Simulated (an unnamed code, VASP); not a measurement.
## Two plane-wave programs on Rh

File INCAR:

```
SYSTEM = Rh
ALGO = Fast
EDIFF = 1E-6
ENCUT = 520
GGA = PS
ISIF = 2
ISMEAR = 0
LASPH = .TRUE.
LCHARG = .TRUE.
LELF = .TRUE.
LREAL = .FALSE.
LVHAR = .TRUE.
LWAVE = .FALSE.
NBANDS = 22
NELM = 80
PREC = Accurate
SIGMA = 0.15
```

Contents of KPOINTS:

```
k-points
0
G
  18 18 12
  0 0 0
```

Contents of POSCAR:

```
Rh
1.0
    2.6490496710      0.0000000000      0.0000000000
   -1.3245248355      2.2941443109      0.0000000000
    0.0000000000      0.0000000000      4.2956343300
Rh
2
Direct
    0.6666666667      0.3333333333      0.7500000000
    0.3333333333      0.6666666667      0.2500000000
```

Input for the unnamed code:

```yaml
crystal:
  lattice:
    - [2.649049671, 0.0, 0.0]
    - [-1.3245248355, 2.2941443109, 0.0]
    - [0.0, 0.0, 4.29563433]
  atoms:
    - { symbol: Rh, position: [0.6666666667, 0.3333333333, 0.75] }
    - { symbol: Rh, position: [0.3333333333, 0.6666666667, 0.25] }
basis:
  ecutwfc: 420
kpoints:
  mp_grid: { grid: [18, 18, 12] }
hamiltonian:
  xc: pbesol
scf:
  occupations: { method: gaussian, width: 0.15 }
output:
  forces: true
  stress: true
  eigenvalues: true
```

Change from the starting cell: strain -0.030 along x and y, -0.030 along z, atoms carried along.

Alike in both runs: task single point; functional PBEsol; k mesh 18 × 18 × 12; occupations gaussian, width 0.15 eV; no spin polarisation.

```csv
,VASP,unnamed code
version,VASP 6.6.1,unnamed code
potentials or method,"VASP PAW PBE potentials, release 64 (Rh_pv)","scalar-relativistic, plane waves, PAW"
plane-wave cutoff (eV),520,420
valence electrons in the cell,30,34
```

|  | VASP | unnamed code | unnamed code less VASP |
| --- | --- | --- | --- |
| gap on the k mesh at the Fermi level (eV) | none | none | - |
| pressure (GPa) | 12.1 | 12.1 | +0.08 |
| traceless stress, the component that is largest in VASP (GPa) | -1.14 | -1.14 | -0.005 |

VASP's potentials were made for PBE, not for PBEsol. A gap of «none» marks a metal or a gap that the smearing closes. With one functional, cell and mesh, what is left measures potentials, basis and numerics. VASP's potentials hold 30 valence electrons a cell and the unnamed code's 34, so a difference there can come from the potentials and not from the codes.

Run times:

- unnamed code: 4.3 s of wall time on 1 thread of an AMD EPYC 7R43 (Zen 3), started by `dft run input.yaml --threads 1 --pin off --max-ram 2560MiB --backend cpu --events-out ev --progress --plain --runs-dir out`.

Each run was timed once on a host shared with other jobs, which can slow it. A run may also have computed things that aren't shown. The unnamed code was a development build.
